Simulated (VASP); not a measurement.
# TiGeRu4 (Pmmm) in VASP: single point with PBE

Aim: the single point of TiGeRu4 with PBE.

Everything below comes from runs of VASP 6.6.1. Logs are shortened: lines on timing, memory, paths and dates and some standing lists are left out, and cuts for length are marked.

## (1) The cell of the first run

It takes space group Pmmm (No. 47, orthorhombic). Conventional cell: a = 2.844 Å, b = 3.864 Å, c = 7.872 Å, α = 90.00°, β = 90.00°, γ = 90.00°. Within 3.4 Å of Ti (site symmetry mmm) lie 10 Ru at 2.60 to 2.78 Å and 2 Ti at 2.84 Å. Within 3.3 Å of Ge (site symmetry mmm) lie 10 Ru at 2.53 to 2.74 Å and 2 Ge at 2.84 Å. Within 3.4 Å of Ru (site symmetry mm2) lie 1 Ti at 2.60 Å and 7 Ru at 2.67 to 2.84 Å and 4 Ge at 2.74 Å. Ru (site symmetry mm2) has 1 Ge at 2.53 Å and 7 Ru at 2.68 to 2.84 Å and 4 Ti at 2.78 Å within 3.3 Å.

## (2) Single point, PBE, collinear spin, ferromagnetic start

Contents of INCAR:

```
PREC = Accurate
ENCUT = 500
EDIFF = 1E-6
ISMEAR = 0
SIGMA = 0.1
LREAL = False
LASPH = True
NELM = 200
ALGO = Normal
ISIF = 2
LWAVE = False
LCHARG = True
ISPIN = 2
MAGMOM = 1 0 1 1 1 1
LORBIT = 11
LMAXMIX = 4
GGA = PE
LELF = True
LVHAR = True
NBANDS = 54
GGA_COMPAT = False
```

Contents of KPOINTS:

```
Automatic mesh
0
Gamma
  6 4 2
```

Contents of POSCAR:

```
TiGeRu4
1.0
    2.8437609591      0.0000000000      0.0000000000
    0.0000000000      3.8638990957      0.0000000000
    0.0000000000      0.0000000000      7.8718144842
Ti Ge Ru
1 1 4
Direct
    0.0000000000      0.0000000000      0.0000000000
    0.5000000000      0.5000000000      0.5000000000
    0.0000000000      0.0000000000      0.3305258010
    0.0000000000      0.0000000000      0.6694741990
    0.5000000000      0.5000000000      0.1780827289
    0.5000000000      0.5000000000      0.8219172711
```

Potentials or basis: VASP PAW PBE potentials, release 64 (Ti_sv, Ge_d, Ru_pv).

Run with:

```console
$ cat potpaw_PBE.64/Ti_sv/POTCAR potpaw_PBE.64/Ge_d/POTCAR potpaw_PBE.64/Ru_pv/POTCAR > POTCAR
$ mpirun -np 1 vasp_std > vasp.out
```

OUTCAR:

```text
PREC = Accurate
   ENCUT = 500
   EDIFF = 1E-6
   ISMEAR = 0
   LREAL = False
   LASPH = True
   NELM = 200
   ISIF = 2
   ISPIN = 2
   LORBIT = 11
   GGA = PE

 ion  position               nearest neighbor table
   1  0.000  0.000  0.000-   3 2.60   4 2.60   5 2.78   6 2.78   5 2.78   6 2.78   5 2.78   6 2.78
                             5 2.78   6 2.78
   2  0.500  0.500  0.500-   5 2.53   6 2.53   3 2.74   4 2.74   3 2.74   4 2.74   3 2.74   4 2.74
                             3 2.74   4 2.74
   3  0.000  0.000  0.331-   1 2.60   4 2.67   5 2.68   5 2.68   5 2.68   5 2.68   2 2.74   2 2.74
                             2 2.74   2 2.74
   4  0.000  0.000  0.669-   1 2.60   3 2.67   6 2.68   6 2.68   6 2.68   6 2.68   2 2.74   2 2.74
                             2 2.74   2 2.74
   5  0.500  0.500  0.178-   2 2.53   3 2.68   3 2.68   3 2.68   3 2.68   1 2.78   1 2.78   1 2.78
                             1 2.78   6 2.80
   6  0.500  0.500  0.822-   2 2.53   4 2.68   4 2.68   4 2.68   4 2.68   1 2.78   1 2.78   1 2.78
                             1 2.78   5 2.80

  LATTYP: Found a simple orthorhombic cell.
 ALAT       =     2.8437609591
 B/A-ratio  =     1.3587285117
 C/A-ratio  =     2.7680999203

  Lattice vectors:

 A1 = (   2.8437609591,   0.0000000000,   0.0000000000)
 A2 = (   0.0000000000,   3.8638990957,   0.0000000000)
 A3 = (   0.0000000000,   0.0000000000,   7.8718144842)

Analysis of symmetry for initial positions (statically):
=====================================================================
 Subroutine PRICEL returns:
 Original cell was already a primitive cell.

 Routine SETGRP: Setting up the symmetry group for a
 simple orthorhombic supercell.

 Subroutine GETGRP returns: Found  8 space group operations
 (whereof  8 operations were pure point group operations)
 out of a pool of  8 trial point group operations.

The static configuration has the point symmetry D_2h.

Analysis of symmetry for dynamics (positions and initial velocities):
=====================================================================
 Subroutine PRICEL returns:
 Original cell was already a primitive cell.

 Routine SETGRP: Setting up the symmetry group for a
 simple orthorhombic supercell.

 Subroutine GETGRP returns: Found  8 space group operations
 (whereof  8 operations were pure point group operations)
 out of a pool of  8 trial point group operations.

The dynamic configuration has the point symmetry D_2h.

Analysis of structural, dynamic, and magnetic symmetry:
=====================================================================
 Subroutine PRICEL returns:
 Original cell was already a primitive cell.

 Routine SETGRP: Setting up the symmetry group for a
 simple orthorhombic supercell.

 Subroutine GETGRP returns: Found  8 space group operations
 (whereof  8 operations were pure point group operations)
 out of a pool of  8 trial point group operations.

The overall configuration has the point symmetry D_2h.

 Subroutine INISYM returns: Found  8 space group operations
 (whereof  8 operations are pure point group operations),
 and found     1 'primitive' translations

----------------------------------------------------------------------------------------

                                     Primitive cell

  volume of cell :      86.4955

  direct lattice vectors                    reciprocal lattice vectors
     2.843760959  0.000000000  0.000000000     0.351646996  0.000000000  0.000000000
     0.000000000  3.863899096  0.000000000     0.000000000  0.258805930  0.000000000
     0.000000000  0.000000000  7.871814484     0.000000000  0.000000000  0.127035514

  length of vectors
     2.843760959  3.863899096  7.871814484     0.351646996  0.258805930  0.127035514

  position of ions in fractional coordinates (direct lattice)
     0.000000000  0.000000000  0.000000000
     0.500000000  0.500000000  0.500000000
     0.000000000  0.000000000  0.330525801
     0.000000000  0.000000000  0.669474199
     0.500000000  0.500000000  0.178082729
     0.500000000  0.500000000  0.821917271

[... 42 lines left out ...]
  0.166667  0.250000  0.000000      4.000000
[... 16 lines left out ...]
  0.333333  0.500000  0.500000      2.000000
  0.500000  0.500000  0.500000      1.000000
   k-points           NKPTS =     24   k-points in BZ     NKDIM =     24   number of bands    NBANDS=     54
   number of dos      NEDOS =    301   number of ions     NIONS =      6
   total plane-waves  NPLWV =  40320
   dimension x,y,z NGX =    24 NGY =   28 NGZ =   60
   dimension x,y,z NGXF=    48 NGYF=   56 NGZF=  120
   ions per type =               1   1   4
   NGX,Y,Z   is equivalent  to a cutoff of  14.03, 12.05, 12.67 a.u.
   NGXF,Y,Z  is equivalent  to a cutoff of  28.06, 24.09, 25.34 a.u.
 SYSTEM =  unknown system
   PREC   = accura    normal or accurate (medium, high low for compatibility)
   ISTART =      0    job   : 0-new  1-cont  2-samecut
   ICHARG =      2    charge: 1-file 2-atom 10-const
   ISPIN  =      2    spin polarized calculation?
   LNONCOLLINEAR =      F non collinear calculations
   LSORBIT =      F    spin-orbit coupling
   LASPH  =      T    aspherical Exc in radial PAW
   ENCUT  =  500.0 eV  36.75 Ry    6.06 a.u.   5.18  7.04 14.35*2*pi/ulx,y,z
   NELM   =    200;   NELMIN=  2; NELMDL= -5     # of ELM steps
   EDIFF  = 0.1E-05   stopping-criterion for ELM
   LREAL  =      F    real-space projection
   EDIFFG = 0.1E-04   stopping-criterion for IOM
   NSW    =      0    number of steps for IOM
   IBRION =     -1    ionic relax: 0-MD 1-quasi-New 2-CG
   NFREE  =      0    steps in history (QN), initial steepest desc. (CG)
   ISIF   =      2    stress and relaxation
   ISYM   =      2    0-nonsym 1-usesym 2-fastsym
   POTIM  = 0.5000    time-step for ionic-motion
   TEBEG  =    0.0;   TEEND  =   0.0 temperature during run
   PSTRESS=    0.0 pullay stress
   NELECT =      82.0000    total number of electrons
   NUPDOWN=      -1.0000    fix difference up-down
   EMIN   =  10.00;   EMAX   =-10.00  energy-range for DOS
   EFERMI =   0.00;   METHOD = LEGACY
   ISMEAR =     0;   SIGMA  =   0.10  broadening in eV -4-tet -1-fermi 0-gaus
   EFERMI_NEDOS =   21; number of points for ismear=-14 and -15
   IALGO  =     38    algorithm
   IMIX   =      4    mixing-type and parameters
     AMIX     =   0.40;   BMIX     =  1.00
     AMIX_MAG =   1.60;   BMIX_MAG =  1.00
  volume/ion in A,a.u.               =      14.42        97.28
  Fermi-wavevector in a.u.,A,eV,Ry     =   1.608230  3.039114 35.190167  2.586404
  Thomas-Fermi vector in A             =   2.704133
   LORBIT       =     11    0 simple, 1 ext, 2 COOP (PROOUT), +10 PAW based schemes
   GGA     = PE    functional components
   LHFCALC =     F    Hartree Fock is set to
   AEXX    =    0.0000 exact exchange contribution
   IVDW    =     0    specifies the selected vdW correction
   LEPSILON=     F    determine dielectric tensor
   LRPA    =     F    only Hartree local field effects (RPA)
 spin polarized calculation
 Gauss-broadening in eV      SIGMA  =   0.10
  energy-cutoff  :      500.00
  volume of cell :       86.50
 maximum number of plane-waves:      2214
 NGX is ok and might be reduce to    24

 number of electron      82.0000003 magnetization      -0.0122224

 number of electron      82.0000003 magnetization       0.0008794

 Free energy of the ion-electron system (eV)
  ---------------------------------------------------
  ext. energy  EPLUGINS =         0.00000000
  ---------------------------------------------------
  free energy    TOTEN  =       -49.78185912 eV

  energy without entropy =      -49.74946488  energy(sigma->0) =      -49.76566200

 E-fermi :  11.2682     XC(G=0): -13.3344

 val. band max:       11.2585056615   @ k =   0.3333   0.5000   0.0000
 cond. band min:      11.2866011388   @ k =   0.0000   0.5000   0.5000
 fundamental gap:      0.0280954774
 Fermi energy:        11.2681518492

 spin component 1

 k-point     1 :       0.0000    0.0000    0.0000
  band No.  band energies     occupation
      1     -45.5953      1.00000
      2     -31.7886      1.00000
      3     -31.7590      1.00000
      4     -31.6736      1.00000
      5     -31.4849      1.00000
      6     -31.4348      1.00000
[... 1333 lines left out ...]
     52      15.4966      0.00000
     53      16.3144      0.00000
 Fermi energy:        11.2681518492

 spin component 2

 k-point     1 :       0.0000    0.0000    0.0000
  band No.  band energies     occupation
      1     -45.5953      1.00000
      2     -31.7885      1.00000
      3     -31.7589      1.00000
      4     -31.6734      1.00000
      5     -31.4848      1.00000
      6     -31.4346      1.00000
[... 1333 lines left out ...]
     52      15.4968      0.00000
     53      16.3145      0.00000
 [bands above 53 left out]

------------------------ aborting loop because EDIFF is reached ----------------------------------------

  FORCE on cell =-STRESS in cart. coord.  units (eV):
  Direction    XX          YY          ZZ          XY          YZ          ZX
  --------------------------------------------------------------------------------------
  -------------------------------------------------------------------------------------
  Total       -0.1117495     -0.2275494     -0.0181661     -0.0000000      0.0000000      0.0000000
  in kB       -2.0699623     -4.2149519     -0.3364941     -0.0000000      0.0000000      0.0000000
  external PRESSURE =      -2.2071361 kB  Pullay stress =       0.0000000 kB

 VOLUME and BASIS-vectors are now :
 -----------------------------------------------------------------------------
  energy-cutoff  :      500.00
  volume of cell :       86.50
      direct lattice vectors                 reciprocal lattice vectors
     2.843760959  0.000000000  0.000000000     0.351646996  0.000000000  0.000000000
     0.000000000  3.863899096  0.000000000     0.000000000  0.258805930  0.000000000
     0.000000000  0.000000000  7.871814484     0.000000000  0.000000000  0.127035514

 POSITION                                       TOTAL-FORCE (eV/Angst)
 -----------------------------------------------------------------------------------
      0.00000      0.00000      0.00000         0.000000      0.000000     -0.000000
      1.42188      1.93195      3.93591         0.000000      0.000000     -0.000000
      0.00000      0.00000      2.60184         0.000000      0.000000     -0.107670
      0.00000      0.00000      5.26998         0.000000      0.000000      0.107670
      1.42188      1.93195      1.40183         0.000000      0.000000      0.080462
      1.42188      1.93195      6.46998         0.000000      0.000000     -0.080462
 -----------------------------------------------------------------------------------
    total drift:                                0.000000     -0.000000      0.000000

  FREE ENERGIE OF THE ION-ELECTRON SYSTEM (eV)
  ---------------------------------------------------
  free  energy   TOTEN  =       -49.7818591211 eV

  energy  without entropy=      -49.7494648785  energy(sigma->0) =      -49.76566200

 total charge

# of ion       s       p       d       tot
------------------------------------------
    1        2.246   6.174   1.881  10.301
    2        1.100   1.218  10.107  12.425
    3        0.362   6.243   6.038  12.643
    4        0.362   6.243   6.038  12.643
    5        0.381   6.271   5.989  12.642
    6        0.381   6.271   5.989  12.642
--------------------------------------------------
tot          4.832  32.420  36.043  73.295

 magnetization (x)

# of ion       s       p       d       tot
------------------------------------------
    1       -0.000   0.000  -0.000  -0.000
    2        0.000   0.000   0.000   0.000
    3        0.000   0.000   0.000   0.000
    4        0.000   0.000   0.000   0.000
    5        0.000  -0.000   0.000   0.000
    6        0.000  -0.000   0.000   0.000
--------------------------------------------------
tot         -0.000   0.000   0.000   0.000
```

Run time: 3.8 min. Hardware: 1 thread of Oxide Virtual Turin-like, shared host; peak memory 0.29 GiB.

Results:

```yaml
Free_energy: -49.7819 eV
Pressure: -0.2 GPa
Largest_force: 0.108 eV/Å
Band_gap_on_the_k_mesh: zero (filled and empty bands overlap)
Net_moment: 0.00 μB per cell
Valence_electrons_inside_the_program's_atomic_spheres: Ti 10.30; Ge 12.43; Ru 12.64
```

Forces in eV/Å, atoms in the order of the input:
```
Ti   0.000  0.000  0.000
Ge   0.000  0.000  0.000
Ru   0.000  0.000 -0.108
Ru   0.000  0.000  0.108
Ru   0.000  0.000  0.080
Ru   0.000  0.000 -0.080
```

Stress tensor (GPa, compression positive):
```
-0.21  0.00  0.00
 0.00 -0.42  0.00
 0.00  0.00 -0.03
```

Levels at points of the mesh, in eV from the Fermi level:
Spin up:
| k point | band 39 | band 40 | band 41 | band 42 | band 43 | band 44 |
| --- | --- | --- | --- | --- | --- | --- |
| (0.00, 0.00, 0.00) | -1.04 | -0.48 | -0.18 | 0.17 | 0.39 | 0.70 |
| (0.50, 0.00, 0.00) | -0.22 | 0.21 | 0.36 | 0.63 | 0.77 | 1.79 |
| (0.00, 0.50, 0.00) | -1.11 | -0.69 | -0.26 | 0.20 | 0.46 | 0.54 |
| (0.50, 0.50, 0.00) | -0.72 | -0.65 | -0.31 | 0.67 | 0.91 | 1.04 |
| (0.00, 0.00, 0.50) | -1.06 | -0.54 | -0.38 | -0.21 | -0.04 | 0.52 |
| (0.50, 0.00, 0.50) | -0.02 | 0.39 | 0.73 | 0.86 | 1.15 | 1.34 |
| (0.00, 0.50, 0.50) | -1.05 | -0.56 | -0.06 | 0.02 | 0.17 | 0.49 |
| (0.50, 0.50, 0.50) | -1.31 | -1.09 | -0.10 | 0.64 | 1.00 | 1.23 |
Spin down:
```csv
k point,band 38,band 39,band 40,band 41,band 42,band 43,band 44,band 45
"(0.00, 0.00, 0.00)",-1.41,-1.04,-0.48,-0.18,0.17,0.39,0.70,1.02
"(0.50, 0.00, 0.00)",-0.26,-0.22,0.21,0.36,0.64,0.77,1.79,2.01
"(0.00, 0.50, 0.00)",-1.76,-1.11,-0.69,-0.26,0.20,0.46,0.54,0.55
"(0.50, 0.50, 0.00)",-1.17,-0.72,-0.65,-0.31,0.67,0.91,1.04,1.16
"(0.00, 0.00, 0.50)",-1.38,-1.06,-0.54,-0.38,-0.21,-0.04,0.52,0.89
"(0.50, 0.00, 0.50)",-0.56,-0.02,0.39,0.73,0.86,1.16,1.34,1.80
"(0.00, 0.50, 0.50)",-1.32,-1.05,-0.56,-0.06,0.02,0.17,0.49,0.84
"(0.50, 0.50, 0.50)",-1.46,-1.31,-1.09,-0.10,0.64,1.00,1.23,1.53
```

Caveat: the k points lie up to 0.41 Å⁻¹ apart, too coarse for converged energies and pressures of a metal.

The gap in the log of VASP goes by the Fermi energy; the results here count the filled bands.